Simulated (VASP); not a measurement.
Runs of VASP 6.6.1 on Bi. The structure is that of space group Im-3m (No. 229), or close to it. The cells are those of the table. This isn't the form of Bi at room conditions, which is rhombohedral.

| task | cell | smearing | gap on the mesh (eV) | pressure (GPa) | relaxed volume (Å³/atom) |
| --- | --- | --- | --- | --- | --- |
| single point | a = 3.389 Å, angles 109.5°, 1 atom | gaussian 0.1 eV | none | -0.1 | - |
| single point | a = 3.319 Å, angles 109.5°, 1 atom | gaussian 0.1 eV | none | 4.3 | - |
| single point | a = 3.487 Å, angles 109.5°, 1 atom | gaussian 0.1 eV | none | -4.1 | - |
| relaxation of cell and atoms | relaxed from a = 3.389 Å, angles 109.5°, 1 atom | fermi-dirac 0.15 eV | none | 0.0 | 30.02 |
| relaxation of cell and atoms | relaxed from a = 3.432 Å, angles 109.5°, 1 atom | gaussian 0.1 eV | none | 0.0 | (b) |
| single point | a = 3.422 Å, angles 109.5°, 1 atom | gaussian 0.1 eV | none | -1.7 | - |
| single point | a = 3.354 Å, angles 109.5°, 1 atom | gaussian 0.1 eV | none | (a) | - |

Alike in all rows: level PBEsol; potentials or basis VASP PAW PBE potentials, release 64 (Bi_d); no spin polarisation; k mesh 16 × 16 × 16; cutoff (eV) 500.

Estimate the missing entries.

(a) 1.9; (b) 29.92.

Caveats: the PAW data sets were made with another functional, which shifts forces and pressure a little; spin-orbit coupling is left out, which moves the levels of the heavy elements; the cell stands under pressure (at least some runs); the cell stands under tension (at least some runs).

A k mesh can miss the band edges, and the runs leave out spin-orbit coupling on Bi.

A gap of «none» marks levels without a gap at the run's occupations.

Wall time of the runs: PBEsol single point (5 runs), 16 to 72 s each; PBEsol cell relaxation (2 runs), 1.7 to 4.5 min each. They ran on one MPI rank of Intel Xeon (Emerald Rapids) or Intel Xeon 8481C. Launch command: `mpirun -np 1 vasp_std > vasp.out`. Each time covers all that its run computed. The hosts were shared, so the times are rough.
